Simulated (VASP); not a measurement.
A run of VASP 6.6.1 is set up as follows.

INCAR

```
SYSTEM = NaCl
ALGO = Normal
EDIFF = 1E-7
EDIFFG = -0.03
ENCUT = 500
GGA_COMPAT = .FALSE.
IBRION = 2
ISIF = 8
ISMEAR = -1
LASPH = .TRUE.
LCHARG = .FALSE.
LREAL = .FALSE.
LWAVE = .FALSE.
NELM = 120
NELMIN = 4
NSW = 60
PREC = Accurate
SIGMA = 0.01
```

File KPOINTS:

```
k-points
0
G
  7 7 7
  0 0 0
```

The input POSCAR:

```
NaCl
1.0
    0.0000000000      2.8100000000      2.8100000000
    2.8100000000      0.0000000000      2.8100000000
    2.8100000000      2.8100000000      0.0000000000
Na Cl
1 1
Direct
    0.0000000000      0.0000000000      0.0000000000
    0.5000000000      0.5000000000      0.5000000000
```

Potentials or basis: VASP PAW LDA potentials, release 64 (Na_pv, Cl).

Command:

```sh
$ cat potpaw_LDA.64/Na_pv/POTCAR potpaw_LDA.64/Cl/POTCAR > POTCAR
$ mpirun -np 1 vasp_std > vasp.out
```

Q: Predict the space group after relaxing (to 0.1 Å).

A: Fm-3m (No. 225).

Q: What does it give for the relaxed cell?

A: a = 3.868 Å, b = 3.868 Å, c = 3.868 Å, α = 60.00°, β = 60.00°, γ = 60.00°.

The path:
```
step  energy change (eV)  largest force (eV/Å)  pressure (GPa)  volume (Å³)
   1              0.0000                0.0000           -2.26        44.38
   2             -0.0214                0.0000           -1.15        42.40
   3             -0.0273                0.0000           -0.10        40.92
```

LDA usually gives volumes a few per cent too small. Zero-point motion and thermal expansion aren't in these numbers.

Time and hardware: the LDA cell relaxation behind this (2 atoms in its input) needed 20 s of wall time on one MPI rank of Intel Xeon 8481C. The host was shared with other jobs, which can slow a run.
